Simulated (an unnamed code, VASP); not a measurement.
Two plane-wave programs on AlN

The input INCAR:

```
PREC = Accurate
ENCUT = 520
EDIFF = 1E-7
ISMEAR = 0
SIGMA = 0.05
LREAL = False
LASPH = True
NELM = 60
ALGO = Normal
ISIF = 2
LWAVE = False
LCHARG = True
GGA = PE
LELF = True
LVHAR = True
NBANDS = 36
```

The input KPOINTS:

```
regular mesh
0
Gamma
  8 8 2
```

File POSCAR:

```
AlN
1.0
    2.2015871003     -2.2015871003      0.0000000000
    2.2015871003      0.0000000000     -2.2015871003
   10.2739263623      8.0725594207      8.0725594207
Al N
6 6
Direct
    0.8680798600     -0.1319201400      0.3958000000
    0.2569631933      0.2569631933      0.2291333333
    0.4791965267      0.4791965267      0.5624666667
    0.7014298600      0.7014298600      0.8958000000
    0.0903131933      0.0903131933      0.7291333333
    0.6458465267      0.6458465267      0.0624666667
    0.5208590267      0.5208590267      0.4374666667
    0.9097423600     -0.0902576400      0.2708000000
    0.1319756933      0.1319756933      0.6041333333
    0.3542090267      0.3542090267      0.9374666667
   -0.2569076400     -0.2569076400      0.7708000000
    0.2986256933      0.2986256933      0.1041333333
```

Input for the unnamed code:

```yaml
crystal:
  lattice:
    - [2.2015871003, -2.2015871003, 0.0]
    - [2.2015871003, 0.0, -2.2015871003]
    - [10.2739263623, 8.0725594207, 8.0725594207]
  atoms:
    - { symbol: Al, position: [0.86807986, -0.13192014, 0.3958] }
    - { symbol: Al, position: [0.2569631933, 0.2569631933, 0.2291333333] }
    - { symbol: Al, position: [0.4791965267, 0.4791965267, 0.5624666667] }
    - { symbol: Al, position: [0.70142986, 0.70142986, 0.8958] }
    - { symbol: Al, position: [0.0903131933, 0.0903131933, 0.7291333333] }
    - { symbol: Al, position: [0.6458465267, 0.6458465267, 0.0624666667] }
    - { symbol: "N", position: [0.5208590267, 0.5208590267, 0.4374666667] }
    - { symbol: "N", position: [0.90974236, -0.09025764, 0.2708] }
    - { symbol: "N", position: [0.1319756933, 0.1319756933, 0.6041333333] }
    - { symbol: "N", position: [0.3542090267, 0.3542090267, 0.9374666667] }
    - { symbol: "N", position: [-0.25690764, -0.25690764, 0.7708] }
    - { symbol: "N", position: [0.2986256933, 0.2986256933, 0.1041333333] }
basis:
  ecutwfc: 420
kpoints:
  mp_grid: { grid: [8, 8, 2] }
hamiltonian:
  xc: pbe
scf:
  occupations: { method: gaussian, width: 0.05 }
output:
  forces: true
  stress: true
  eigenvalues: true
```

Alike in both runs: task single point; functional PBE; k mesh 8 × 8 × 2; occupations gaussian, width 0.05 eV; no spin polarisation.

|  | VASP | unnamed code |
| --- | --- | --- |
| version | VASP 6.6.1 | unnamed code |
| potentials or method | VASP PAW PBE potentials, release 64 (Al, N) | scalar-relativistic, plane waves, PAW |
| plane-wave cutoff (eV) | 520 | 420 |
| valence electrons in the cell | 48 | 48 |

|  | VASP | unnamed code | unnamed code less VASP |
| --- | --- | --- | --- |
| gap on the k mesh at the Fermi level (eV) | 2.46 | 2.48 | +0.011 |
| least direct gap on the mesh (eV) | 2.52 | 2.53 | +0.011 |
| pressure (GPa) | -0.1 | 0.2 | +0.25 |
| traceless stress, the component that is largest in VASP (GPa) | 4.42 | 4.42 | +0.005 |
| rms of the force components (eV/Å) | 0.398 | 0.398 | +0.0003 |

Atom by atom the forces differ by 0.003 eV/Å (rms over components).

Cost of the runs:

- unnamed code: 7.6 s of wall time on 2 threads of an Arm Neoverse V2, started by `dft run input.yaml --threads 2 --pin off --max-ram 5120MiB --backend cpu --events-out ev --progress --plain --runs-dir out`.

Each run was timed once on a shared host, so it is rough. A time includes anything else that the run computed. The unnamed code was a development build.
